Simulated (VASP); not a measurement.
# NiN2 (Fm-3m) in VASP: further runs, part 2 of 3

VASP 6.6.1. Earlier steps stand in the parts before.

## (3) Relaxation of cell and atoms, PBE

This run uses another cell than the first one, of 7.78 Å³/atom.

Contents of INCAR:

```
SYSTEM = NiN2
PREC = Accurate
ENCUT = 600
EDIFF = 1E-7
ISMEAR = 0
SIGMA = 0.1
LREAL = .False.
LASPH = .True.
NELM = 120
ALGO = Normal
ISIF = 3
LWAVE = .False.
LCHARG = .False.
GGA = PE
IBRION = 2
NSW = 90
EDIFFG = -0.04
GGA_COMPAT = .False.
NELMIN = 4
```

Contents of KPOINTS:

```
regular mesh
0
Gamma
  6 6 6
  0 0 0
```

Contents of POSCAR:

```
NiN2
1.0
    0.0000000000      2.2678370726      2.2678370726
    2.2678370726      0.0000000000      2.2678370726
    2.2678370726      2.2678370726      0.0000000000
Ni N
1 2
Direct
    0.0000000000      0.0000000000      0.0000000000
    0.2500000000      0.2500000000      0.2500000000
    0.7500000000      0.7500000000      0.7500000000
```

Potentials or basis: VASP PAW PBE potentials, release 64 (Ni, N).

Launch:

```sh
> cat potpaw_PBE.64/Ni/POTCAR potpaw_PBE.64/N/POTCAR > POTCAR
> mpirun -np 1 vasp_std > vasp.out
```

OUTCAR:

```text
SYSTEM = NiN2
   PREC = Accurate
   ENCUT = 600
   EDIFF = 1E-7
   ISMEAR = 0
   LREAL = .False.
   LASPH = .True.
   NELM = 120
   ISIF = 3
   GGA = PE
   IBRION = 2
   NSW = 90
   EDIFFG = -0.04
   NELMIN = 4

 ion  position               nearest neighbor table
   1  0.000  0.000  0.000-   3 1.96   3 1.96   3 1.96   2 1.96   3 1.96   2 1.96   2 1.96   2 1.96

   2  0.250  0.250  0.250-   1 1.96   1 1.96   1 1.96   1 1.96
   3  0.750  0.750  0.750-   1 1.96   1 1.96   1 1.96   1 1.96

  LATTYP: Found a face centered cubic cell.
 ALAT       =     4.5356741452

  Lattice vectors:

 A1 = (   0.0000000000,   2.2678370726,   2.2678370726)
 A2 = (   2.2678370726,   0.0000000000,   2.2678370726)
 A3 = (   2.2678370726,   2.2678370726,   0.0000000000)

Analysis of symmetry for initial positions (statically):
=====================================================================
 Subroutine PRICEL returns:
 Original cell was already a primitive cell.

 Routine SETGRP: Setting up the symmetry group for a
 face centered cubic supercell.

 Subroutine GETGRP returns: Found 48 space group operations
 (whereof 48 operations were pure point group operations)
 out of a pool of 48 trial point group operations.

The static configuration has the point symmetry O_h .

Analysis of symmetry for dynamics (positions and initial velocities):
=====================================================================
 Subroutine PRICEL returns:
 Original cell was already a primitive cell.

 Routine SETGRP: Setting up the symmetry group for a
 face centered cubic supercell.

 Subroutine GETGRP returns: Found 48 space group operations
 (whereof 48 operations were pure point group operations)
 out of a pool of 48 trial point group operations.

The dynamic configuration has the point symmetry O_h .

 Subroutine INISYM returns: Found 48 space group operations
 (whereof 48 operations are pure point group operations),
 and found     1 'primitive' translations

[... 100 lines left out ...]
   EMIN   =  10.00;   EMAX   =-10.00  energy-range for DOS
   EFERMI =   0.00;   METHOD = LEGACY
   ISMEAR =     0;   SIGMA  =   0.10  broadening in eV -4-tet -1-fermi 0-gaus
   EFERMI_NEDOS =   21; number of points for ismear=-14 and -15
   IALGO  =     38    algorithm
   IMIX   =      4    mixing-type and parameters
     AMIX     =   0.40;   BMIX     =  1.00
     AMIX_MAG =   1.60;   BMIX_MAG =  1.00
  volume/ion in A,a.u.               =       7.78        52.47
  Fermi-wavevector in a.u.,A,eV,Ry     =   1.555236  2.938970 32.909216  2.418759
  Thomas-Fermi vector in A             =   2.659206
   LORBIT       =      0    0 simple, 1 ext, 2 COOP (PROOUT), +10 PAW based schemes
   GGA     = PE    functional components
   LHFCALC =     F    Hartree Fock is set to
   AEXX    =    0.0000 exact exchange contribution
   IVDW    =     0    specifies the selected vdW correction
   LEPSILON=     F    determine dielectric tensor
   LRPA    =     F    only Hartree local field effects (RPA)
 conjugate gradient relaxation of ions
 non-spin polarized calculation
 Gauss-broadening in eV      SIGMA  =   0.10
  energy-cutoff  :      600.00
  volume of cell :       23.33
 maximum number of plane-waves:       791
 NGX is ok and might be reduce to    28
   NGX = 13   NGY = 13   NGZ = 13

--------------------------------------- Ionic step        1  -------------------------------------------

 number of electron      20.0000002 magnetization

 Free energy of the ion-electron system (eV)
  ---------------------------------------------------
  ext. energy  EPLUGINS =         0.00000000
  ---------------------------------------------------
  free energy    TOTEN  =       -17.79669363 eV

  energy without entropy =      -17.79537813  energy(sigma->0) =      -17.79603588

------------------------ aborting loop because EDIFF is reached ----------------------------------------

  FORCE on cell =-STRESS in cart. coord.  units (eV):
  Direction    XX          YY          ZZ          XY          YZ          ZX
  --------------------------------------------------------------------------------------
  -------------------------------------------------------------------------------------
  Total        3.4699240      3.4699240      3.4699240      0.0000000      0.0000000      0.0000000
  in kB      238.3224762    238.3224762    238.3224762      0.0000000      0.0000000      0.0000000
  external PRESSURE =     238.3224762 kB  Pullay stress =       0.0000000 kB
[... 61 lines left out ...]
--------------------------------------- Ionic step        3  -------------------------------------------

 number of electron      20.0000003 magnetization

 Free energy of the ion-electron system (eV)
  ---------------------------------------------------
  ext. energy  EPLUGINS =         0.00000000
  ---------------------------------------------------
  free energy    TOTEN  =       -17.93013296 eV

  energy without entropy =      -17.92701306  energy(sigma->0) =      -17.92857301

 E-fermi :   7.3524     XC(G=0): -12.6527

 val. band max:        7.2654228597   @ k =   0.1667   0.0000   0.0000
 cond. band min:       7.4751744329   @ k =   0.3333   0.0000   0.0000
 fundamental gap:      0.2097515731
 Fermi energy:         7.3523864464

 k-point     1 :       0.0000    0.0000    0.0000
  band No.  band energies     occupation
      1     -10.7320      2.00000
      2      -3.1200      2.00000
      3       0.9902      2.00000
      4       0.9902      2.00000
      5       0.9902      2.00000
      6       4.6527      2.00000
      7       4.6527      2.00000
      8       7.7468      0.00000
      9       7.7468      0.00000
     10       7.7468      0.00000
     11       8.7162      0.00000
     12       8.7162      0.00000
     13       8.7162      0.00000
     14      17.6275      0.00000
[... 283 lines left out ...]
  FREE ENERGIE OF THE ION-ELECTRON SYSTEM (eV)
  ---------------------------------------------------
  free  energy   TOTEN  =       -17.9301329573 eV

  energy  without entropy=      -17.9270130553  energy(sigma->0) =      -17.92857301

 reached required accuracy - stopping structural energy minimisation
```

OSZICAR:

```text
N       E                     dE             d eps       ncg     rms          rms(c)
DAV:   1     0.134787126241E+03    0.13479E+03   -0.11160E+04   448   0.195E+03
DAV:   2    -0.139802171870E+02   -0.14877E+03   -0.13922E+03   538   0.371E+02
DAV:   3    -0.262504814515E+02   -0.12270E+02   -0.12012E+02   490   0.120E+02
[... 43 lines left out ...]
DAV:   9    -0.179301384470E+02    0.72829E-04   -0.29046E-04   690   0.263E-01    0.243E-02
DAV:  10    -0.179301330713E+02    0.53757E-05   -0.29553E-05   720   0.984E-02    0.529E-03
DAV:  11    -0.179301331401E+02   -0.68766E-07   -0.20402E-06   558   0.215E-02    0.252E-03
DAV:  12    -0.179301329923E+02    0.14779E-06   -0.64632E-07   514   0.983E-03    0.768E-04
DAV:  13    -0.179301329573E+02    0.34955E-07   -0.24607E-08   242   0.178E-03
   3 F= -.17930133E+02 E0= -.17928573E+02  d E =-.133439E+00
```

It took 62 s on 1 thread of Intel Xeon 8259CL, shared host; peak memory 0.16 GiB.

What came out:

```yaml
Free_energy: -17.9301 eV
Relaxed_volume: 8.43 Å³/atom
Relaxed_cell: a = 3.295 Å, b = 3.295 Å, c = 3.295 Å, α = 60.00°, β = 60.00°, γ = 60.00°
Space_group_after_relaxing_to_0.1_Å: Fm-3m (No. 225)
Energy_gained_by_relaxing: 44.5 meV/atom
Ionic_steps: 3
Pressure_after_relaxing: -0.3 GPa
Band_gap_on_the_k_mesh: zero (bands 10 and 11 overlap by 0.99 eV)
```

The path:
| step | energy change (eV) | largest force (eV/Å) | pressure (GPa) | volume (Å³) |
| --- | --- | --- | --- | --- |
| 1 | 0.0000 | 0.0000 | 23.83 | 23.33 |
| 2 | -0.0082 | 0.0000 | -16.94 | 27.45 |
| 3 | -0.1334 | 0.0000 | -0.27 | 25.29 |

Final structure:
```
CELL_PARAMETERS angstrom
0.00000 2.32975 2.32975
2.32975 0.00000 2.32975
2.32975 2.32975 0.00000
ATOMIC_POSITIONS crystal
Ni 0.00000 0.00000 0.00000
N 0.25000 0.25000 0.25000
N 0.75000 0.75000 0.75000
```

Levels at points of the mesh, in eV from the Fermi level:
| k point | band 8 | band 9 | band 10 | band 11 | band 12 | band 13 |
| --- | --- | --- | --- | --- | --- | --- |
| (0.00, 0.00, 0.00) | 0.39 | 0.39 | 0.39 | 1.36 | 1.36 | 1.36 |
| (0.50, 0.00, 0.00) | -2.40 | -2.40 | -2.27 | -0.59 | 1.56 | 1.56 |
| (0.50, 0.50, 0.00) | -2.40 | -2.09 | -1.11 | 2.08 | 2.73 | 2.73 |

Caveat: the k points lie up to 0.39 Å⁻¹ apart in the final cell, too coarse for converged energies and pressures of a metal; the run has no spin polarisation. With open d or f shells a metallic result of PBE can be an artefact of self-interaction; +U or a hybrid may open a gap.

## (4) Single point, PBE, collinear spin, ferromagnetic start

This run uses another cell than the first one, of 7.78 Å³/atom.

Contents of INCAR:

```
  PREC = Accurate
  ENCUT = 600
  EDIFF = 1E-6
  ISMEAR = 0
  SIGMA = 0.1
  LREAL = F
  LASPH = T
  NELM = 200
  ALGO = Normal
  ISIF = 2
  LWAVE = F
  LCHARG = F
  ISPIN = 2
  MAGMOM = 2 0 0
  LORBIT = 11
  LMAXMIX = 4
  GGA = PE
  NBANDS = 21
  GGA_COMPAT = F
```

Contents of KPOINTS:

```
regular mesh
0
Gamma
  6 6 6
```

POSCAR is that of step 3.

Launch:

```sh
> cat potpaw_PBE.64/Ni/POTCAR potpaw_PBE.64/N/POTCAR > POTCAR
> mpirun -np 1 vasp_std > vasp.out
```

Wall time 67 s (1 thread of Intel Xeon 8259CL, shared host); peak memory 0.18 GiB.

It converged, with:

```
Free energy                                           : -17.7967 eV
Pressure                                              : 23.7 GPa
Band gap on the k mesh                                : zero (filled and empty bands overlap)
Net moment                                            : 0.00 μB per cell
Valence electrons inside the program's atomic spheres : Ni 9.69; N 3.54
```

Levels at points of the mesh, in eV from the Fermi level:
Spin up:
```csv
k point,band 7,band 8,band 9,band 10,band 11,band 12,band 13,band 14
"(0.00, 0.00, 0.00)",-3.01,0.40,0.40,0.40,1.52,1.52,1.52,11.28
"(0.50, 0.00, 0.00)",-2.85,-2.67,-2.67,-2.40,-0.41,1.72,1.72,12.49
"(0.50, 0.50, 0.00)",-3.84,-2.67,-2.31,-1.04,2.25,3.00,3.00,8.82
```
Spin down:
```
           k point  band 8  band 9  band 10  band 11  band 12  band 13
(0.00, 0.00, 0.00)    0.40    0.40     0.40     1.52     1.52     1.52
(0.50, 0.00, 0.00)   -2.67   -2.67    -2.40    -0.41     1.72     1.72
(0.50, 0.50, 0.00)   -2.67   -2.31    -1.04     2.25     3.00     3.00
```

Caveat: the k points lie up to 0.40 Å⁻¹ apart, too coarse for converged energies and pressures of a metal; the moments typed at the start vanished in this run. With open d or f shells a metallic result of PBE can be an artefact of self-interaction; +U or a hybrid may open a gap.

[end of part 2 of 3]

The gap in the log of VASP goes by the Fermi energy; the results here count the filled bands.